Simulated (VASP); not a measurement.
# Bi4Te3 in VASP: single point with PBEsol

Aim: the single point of Bi4Te3 with PBEsol.

All numbers are computed with VASP 6.6.1; they aren't measurements. Logs are shortened: lines on timing, memory, paths and dates and some standing lists are left out, and cuts for length are marked.

## Step 1: The cell of the first run

The typed cell holds 7 atoms: a = 4.438 Å, b = 4.438 Å, c = 13.836 Å, α = 90.00°, β = 90.00°, γ = 60.00°.

## Step 2: Single point, PBEsol (the part above a cut slid along it)

The input, INCAR:

```
PREC = Accurate ; ENCUT = 520
EDIFF = 1E-6 ; ISMEAR = 0
SIGMA = 0.03 ; LREAL = F
LASPH = T ; NELM = 80
ALGO = Fast ; ISIF = 2
LWAVE = F ; LCHARG = T
GGA = PS ; LELF = T
LVHAR = T ; NBANDS = 48
```

The input, KPOINTS:

```
regular mesh
0
Gamma
  9 9 3
```

The input, POSCAR:

```
Bi4Te3
1.0
   -4.4380881407      0.0000000000      0.0000000000
   -2.2190440703     -3.8434970741      0.0000000000
    0.0002219044      0.0001281166     13.8358172674
Bi Te
4 3
Direct
    0.4509929910      0.4509929910      0.7897314881
    0.1176501490      0.1176501490      0.5044685119
    0.1176362342      0.1176362342      0.0870261786
    0.7843069058      0.7843069058      0.2071738214
   -0.2156784300     -0.2156784300      0.6471000000
    0.1176637667      0.1176637667      0.9130012797
    0.4509793733      0.4509793733      0.3811987203
```

Potentials or basis: VASP PAW PBE potentials, release 64 (Bi_d, Te).

On the command line:

```sh
$ cat potpaw_PBE.64/Bi_d/POTCAR potpaw_PBE.64/Te/POTCAR > POTCAR
$ mpirun -np 1 vasp_std > vasp.out
```

OUTCAR:

```text
PREC = Accurate
   ENCUT = 520
   EDIFF = 1E-6
   ISMEAR = 0
   LREAL = F
   LASPH = T
   NELM = 80
   ISIF = 2
   GGA = PS

 ion  position               nearest neighbor table
   1  0.451  0.451  0.790-   6 3.08   6 3.08   6 3.08   5 3.23   5 3.23   5 3.23
   2  0.118  0.118  0.504-   7 3.08   7 3.08   7 3.08   5 3.23   5 3.23   5 3.23
   3  0.118  0.118  0.087-   6 2.41   4 3.05   4 3.05   4 3.05
   4  0.784  0.784  0.207-   3 3.05   3 3.05   3 3.05   7 3.52   7 3.52   7 3.52
   5  0.784  0.784  0.647-   1 3.23   2 3.23   1 3.23   2 3.23   2 3.23   1 3.23
   6  0.118  0.118  0.913-   3 2.41   1 3.08   1 3.08   1 3.08
   7  0.451  0.451  0.381-   2 3.08   2 3.08   2 3.08   4 3.52   4 3.52   4 3.52

  LATTYP: Found a simple monoclinic cell.
 ALAT       =     4.4380881407
 B/A-ratio  =     3.1175174604
 C/A-ratio  =     1.7320508076
 COS(beta)  =    -0.8660254038

  Lattice vectors:

 A1 = (  -2.2190440704,   3.8434970741,   0.0000000000)
 A2 = (   0.0002219044,   0.0001281166,  13.8358172674)
 A3 = (   6.6571322111,  -3.8434970741,   0.0000000000)

Analysis of symmetry for initial positions (statically):
=====================================================================
 Subroutine PRICEL returns:
 Original cell was already a primitive cell.

 Routine SETGRP: Setting up the symmetry group for a
 simple monoclinic supercell.

 Subroutine GETGRP returns: Found  1 space group operations
 (whereof  1 operations were pure point group operations)
 out of a pool of  4 trial point group operations.

The static configuration has the point symmetry C_1 .

Analysis of symmetry for dynamics (positions and initial velocities):
=====================================================================
 Subroutine PRICEL returns:
 Original cell was already a primitive cell.

 Routine SETGRP: Setting up the symmetry group for a
 simple monoclinic supercell.

 Subroutine GETGRP returns: Found  1 space group operations
 (whereof  1 operations were pure point group operations)
 out of a pool of  4 trial point group operations.

The dynamic configuration has the point symmetry C_1 .

 Subroutine INISYM returns: Found  1 space group operations
 (whereof  1 operations are pure point group operations),
 and found     1 'primitive' translations

----------------------------------------------------------------------------------------

                                     Primitive cell

  volume of cell :     236.0083

  direct lattice vectors                    reciprocal lattice vectors
    -4.438088141  0.000000000  0.000000000    -0.225322249  0.130089861  0.000002409
    -2.219044070 -3.843497074  0.000000000     0.000000000 -0.260179722  0.000002409
     0.000221904  0.000128117 13.835817267     0.000000000  0.000000000  0.072276179

  length of vectors
     4.438088141  4.438088141 13.835817270     0.260179722  0.260179722  0.072276179

  position of ions in fractional coordinates (direct lattice)
     0.450992991  0.450992991  0.789731488
     0.117650149  0.117650149  0.504468512
     0.117636234  0.117636234  0.087026179
     0.784306906  0.784306906  0.207173821
     0.784321570  0.784321570  0.647100000
     0.117663767  0.117663767  0.913001280
     0.450979373  0.450979373  0.381198720

  ion indices of the primitive-cell ions
   primitive index   ion index
                 1           1
                 2           2
                 3           3
                 4           4
                 5           5
                 6           6
                 7           7

----------------------------------------------------------------------------------------

 KPOINTS: regular mesh

Automatic generation of k-mesh.
 Grid dimensions read from file:
 generate k-points for:    9    9    3

 Generating k-lattice:

  Cartesian coordinates                     Fractional coordinates (reciprocal lattice)
    -0.025035805  0.014454429  0.000000268     0.111111111 -0.000000000  0.000000000
     0.000000000 -0.028908858  0.000000268     0.000000000  0.111111111  0.000000000
     0.000000000  0.000000000  0.024092060     0.000000000  0.000000000  0.333333333

  Length of vectors
     0.028908858  0.028908858  0.024092060

  Shift w.r.t. Gamma in fractional coordinates (k-lattice)
     0.000000000  0.000000000  0.000000000

 Subroutine IBZKPT returns following result:
 ===========================================

 Found    122 irreducible k-points:

 Following reciprocal coordinates:
            Coordinates               Weight
  0.000000  0.000000  0.000000      1.000000
  0.111111  0.000000 -0.000000      2.000000
  0.111111  0.111111 -0.000000      2.000000
  0.000000  0.111111  0.000000      2.000000
  0.222222  0.000000  0.000000      2.000000
  0.222222  0.222222 -0.000000      2.000000
[... 16 lines left out ...]
  0.444444  0.111111 -0.000000      2.000000
  0.333333  0.444444 -0.000000      2.000000
 [... further k-points ...]
   k-points           NKPTS =    122   k-points in BZ     NKDIM =    122   number of bands    NBANDS=     48
   number of dos      NEDOS =    301   number of ions     NIONS =      7
   total plane-waves  NPLWV = 139968
   dimension x,y,z NGX =    36 NGY =   36 NGZ =  108
   dimension x,y,z NGXF=    72 NGYF=   72 NGZF=  216
   ions per type =               4   3
   NGX,Y,Z   is equivalent  to a cutoff of  13.49, 13.49, 12.98 a.u.
   NGXF,Y,Z  is equivalent  to a cutoff of  26.97, 26.97, 25.95 a.u.
 SYSTEM =  unknown system
   PREC   = accura    normal or accurate (medium, high low for compatibility)
   ISTART =      0    job   : 0-new  1-cont  2-samecut
   ICHARG =      2    charge: 1-file 2-atom 10-const
   ISPIN  =      1    spin polarized calculation?
   LNONCOLLINEAR =      F non collinear calculations
   LSORBIT =      F    spin-orbit coupling
   LASPH  =      T    aspherical Exc in radial PAW
   ENCUT  =  520.0 eV  38.22 Ry    6.18 a.u.   8.25  8.25 25.73*2*pi/ulx,y,z
   NELM   =     80;   NELMIN=  2; NELMDL= -5     # of ELM steps
   EDIFF  = 0.1E-05   stopping-criterion for ELM
   LREAL  =      F    real-space projection
   EDIFFG = 0.1E-04   stopping-criterion for IOM
   NSW    =      0    number of steps for IOM
   IBRION =     -1    ionic relax: 0-MD 1-quasi-New 2-CG
   NFREE  =      0    steps in history (QN), initial steepest desc. (CG)
   ISIF   =      2    stress and relaxation
   ISYM   =      2    0-nonsym 1-usesym 2-fastsym
   POTIM  = 0.5000    time-step for ionic-motion
   TEBEG  =    0.0;   TEEND  =   0.0 temperature during run
   PSTRESS=    0.0 pullay stress
   NELECT =      78.0000    total number of electrons
   NUPDOWN=      -1.0000    fix difference up-down
   EMIN   =  10.00;   EMAX   =-10.00  energy-range for DOS
   EFERMI =   0.00;   METHOD = LEGACY
   ISMEAR =     0;   SIGMA  =   0.03  broadening in eV -4-tet -1-fermi 0-gaus
   EFERMI_NEDOS =   21; number of points for ismear=-14 and -15
   IALGO  =     68    algorithm
   IMIX   =      4    mixing-type and parameters
     AMIX     =   0.40;   BMIX     =  1.00
     AMIX_MAG =   1.60;   BMIX_MAG =  1.00
  volume/ion in A,a.u.               =      33.72       227.52
  Fermi-wavevector in a.u.,A,eV,Ry     =   1.131872  2.138928 17.430885  1.281134
  Thomas-Fermi vector in A             =   2.268572
   LORBIT       =      0    0 simple, 1 ext, 2 COOP (PROOUT), +10 PAW based schemes
   GGA     = PS    functional components
   LHFCALC =     F    Hartree Fock is set to
   AEXX    =    0.0000 exact exchange contribution
   IVDW    =     0    specifies the selected vdW correction
   LEPSILON=     F    determine dielectric tensor
   LRPA    =     F    only Hartree local field effects (RPA)
 non-spin polarized calculation
 RMM-DIIS sequential band-by-band and
 Gauss-broadening in eV      SIGMA  =   0.03
  energy-cutoff  :      520.00
  volume of cell :      236.01
 maximum number of plane-waves:      6381
 NGX is ok and might be reduce to    36

 number of electron      77.9999996 magnetization

 Free energy of the ion-electron system (eV)
  ---------------------------------------------------
  ext. energy  EPLUGINS =         0.00000000
  ---------------------------------------------------
  free energy    TOTEN  =       -26.52607470 eV

  energy without entropy =      -26.52440705  energy(sigma->0) =      -26.52524087

 E-fermi :   6.8319     XC(G=0):  -9.5711

 val. band max:        6.8204348937   @ k =  -0.2222  -0.1111   0.3333
 cond. band min:       6.8390438338   @ k =   0.4444   0.4444  -0.0000
 fundamental gap:      0.0186089401
 Fermi energy:         6.8318669818

 k-point     1 :       0.0000    0.0000    0.0000
  band No.  band energies     occupation
      1     -16.7439      2.00000
      2     -16.7407      2.00000
      3     -16.7407      2.00000
      4     -16.7368      2.00000
      5     -16.7179      2.00000
      6     -16.7179      2.00000
[... 40 lines left out ...]
     47       8.6245      0.00000
     48       9.3329      0.00000

 k-point     2 :       0.1111    0.0000   -0.0000
  band No.  band energies     occupation
      1     -16.7452      2.00000
      2     -16.7414      2.00000
      3     -16.7406      2.00000
      4     -16.7342      2.00000
      5     -16.7180      2.00000
      6     -16.7167      2.00000
[... 40 lines left out ...]
     47       9.0753      0.00000
     48       9.6740      0.00000

 k-point     3 :       0.1111    0.1111   -0.0000
  band No.  band energies     occupation
      1     -16.7452      2.00000
      2     -16.7414      2.00000
      3     -16.7406      2.00000
      4     -16.7342      2.00000
      5     -16.7180      2.00000
      6     -16.7167      2.00000
[... 1060 lines left out ...]
     47      10.0651      0.00000
     48      10.4640      0.00000

 k-point    24 :       0.3333    0.4444   -0.0000
  band No.  band energies     occupation
      1     -16.7557      2.00000
      2     -16.7419      2.00000
      3     -16.7362      2.00000
      4     -16.7252      2.00000
      5     -16.7172      2.00000
      6     -16.7084      2.00000
[... 40 lines left out ...]
     47      10.0656      0.00000
     48      10.4654      0.00000

 [... further k-points ...]

------------------------ aborting loop because EDIFF is reached ----------------------------------------

  FORCE on cell =-STRESS in cart. coord.  units (eV):
  Direction    XX          YY          ZZ          XY          YZ          ZX
  --------------------------------------------------------------------------------------
  -------------------------------------------------------------------------------------
  Total        1.8202079      1.8194546     21.0758310      0.0006816      0.0013801      0.0024161
  in kB       12.3567506     12.3516365    143.0763971      0.0046273      0.0093687      0.0164017
  external PRESSURE =      55.9282614 kB  Pullay stress =       0.0000000 kB

 VOLUME and BASIS-vectors are now :
 -----------------------------------------------------------------------------
  energy-cutoff  :      520.00
  volume of cell :      236.01
      direct lattice vectors                 reciprocal lattice vectors
    -4.438088141  0.000000000  0.000000000    -0.225322249  0.130089861  0.000002409
    -2.219044070 -3.843497074  0.000000000     0.000000000 -0.260179722  0.000002409
     0.000221904  0.000128117 13.835817267     0.000000000  0.000000000  0.072276179

 POSITION                                       TOTAL-FORCE (eV/Angst)
 -----------------------------------------------------------------------------------
     -3.00214     -1.73329     10.92658        -0.000055     -0.000032     -0.878989
     -0.78310     -0.45212      6.97973         0.000037      0.000018      0.127050
     -0.78310     -0.45212      1.20408         0.000660      0.000380      7.486511
     -5.22119     -3.01445      2.86642         0.000120      0.000067      0.696848
     -5.22119     -3.01445      8.95316        -0.000039     -0.000021      0.146740
     -0.78310     -0.45212     12.63212        -0.000672     -0.000386     -7.217042
     -3.00214     -1.73329      5.27420        -0.000049     -0.000025     -0.361118
 -----------------------------------------------------------------------------------
    total drift:                                0.000033      0.000016     -0.001014

  FREE ENERGIE OF THE ION-ELECTRON SYSTEM (eV)
  ---------------------------------------------------
  free  energy   TOTEN  =       -26.5260747001 eV

  energy  without entropy=      -26.5244070470  energy(sigma->0) =      -26.52524087
```

It took 13 min on 1 thread of Intel Xeon 6975P-C (Granite Rapids), shared host; peak memory 1.1 GiB.

What came out:

| Property | Result |
| --- | --- |
| Free energy | -26.5261 eV |
| Pressure | 5.6 GPa |
| Largest force | 7.487 eV/Å |
| Band gap on the k mesh | zero (bands 39 and 40 overlap by 0.17 eV) |

Forces on the atoms (eV/Å):
```
Bi   0.000  0.000 -0.879
Bi   0.000  0.000  0.127
Bi   0.001  0.000  7.487
Bi   0.000  0.000  0.697
Te   0.000  0.000  0.147
Te  -0.001  0.000 -7.217
Te   0.000  0.000 -0.361
```

Levels at points of the mesh, in eV from the Fermi level:
```tsv
k point	band 35	band 36	band 37	band 38	band 39	band 40	band 41	band 42	band 43	band 44
(0.00, 0.00, 0.00)	-1.97	-1.97	-0.87	-0.87	-0.55	-0.09	-0.09	0.32	1.32	1.32
```

Caveat: the cell differs from its parent crystal (the part above a cut slid along it); the stress differs along the axes, from 1 to 14 GPa; the PAW data sets were made with another functional, which shifts forces and pressure a little; spin-orbit coupling is left out, which moves the levels of the heavy elements.
